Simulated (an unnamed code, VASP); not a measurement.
Ge3N4: VASP beside the unnamed code

```
Ge N
1.0
     7.88305    0.00000    0.00000
    -3.94152    6.82692    0.00000
     0.00000    0.00000    3.11086
Ge N
6 8
Direct
  0.83288 0.23799 0.75000
  0.59489 0.83288 0.25000
  0.23799 0.40511 0.25000
  0.76201 0.59489 0.75000
  0.40511 0.16712 0.75000
  0.16712 0.76201 0.25000
  0.66667 0.33333 0.75000
  0.33333 0.66667 0.25000
  0.67049 0.97331 0.75000
  0.69718 0.67049 0.25000
  0.97331 0.30282 0.25000
  0.02669 0.69718 0.75000
  0.32951 0.02669 0.25000
  0.30282 0.32951 0.75000
```

Change from the starting cell: epitaxial_xy strain -2.0%.

Alike in both runs: task single point; functional PBE; k mesh 6 × 6 × 8; occupations fermi-dirac, width 0.02 eV; no spin polarisation.

|  | VASP | unnamed code |
| --- | --- | --- |
| version | VASP 6.6.1 | unnamed code |
| potentials or method | VASP PAW PBE potentials, release 64 (Ge_d, N) | plane waves, PAW |
| plane-wave cutoff (eV) | 600 | 420 |
| valence electrons in the cell | 124 | 124 |

|  | VASP | unnamed code | unnamed code less VASP |
| --- | --- | --- | --- |
| gap on the k mesh at the Fermi level (eV) | 2.52 | 2.51 | -0.011 |
| pressure (GPa) | 11.7 | 12.5 | +0.80 |
| traceless stress, the component that is largest in VASP (GPa) | -5.35 | -5.27 | +0.073 |
| rms of the force components (eV/Å) | 0.032 | 0.040 | +0.0073 |

Atom by atom the forces differ by 0.009 eV/Å (rms over components). With one functional, cell and mesh, what is left measures potentials, basis and numerics.

Cost of the runs:

|  | VASP | unnamed code |
| --- | --- | --- |
| wall time | not given | 21 s |
| run on | 1 core | 2 threads |
| processor | Intel Xeon Platinum 8259CL (Skylake/Cascade Lake) | AMD EPYC 7R13 (Zen 3) |
| GPUs | none | 1 NVIDIA H100 GPU |
| launch command | `mpirun -np 1 vasp_std > vasp.out` | not recorded |

Each time is that of a single run on a host shared with other jobs, which can slow it. A time includes anything else that the run computed. The unnamed code was a development build. These times show the scale of the cost.
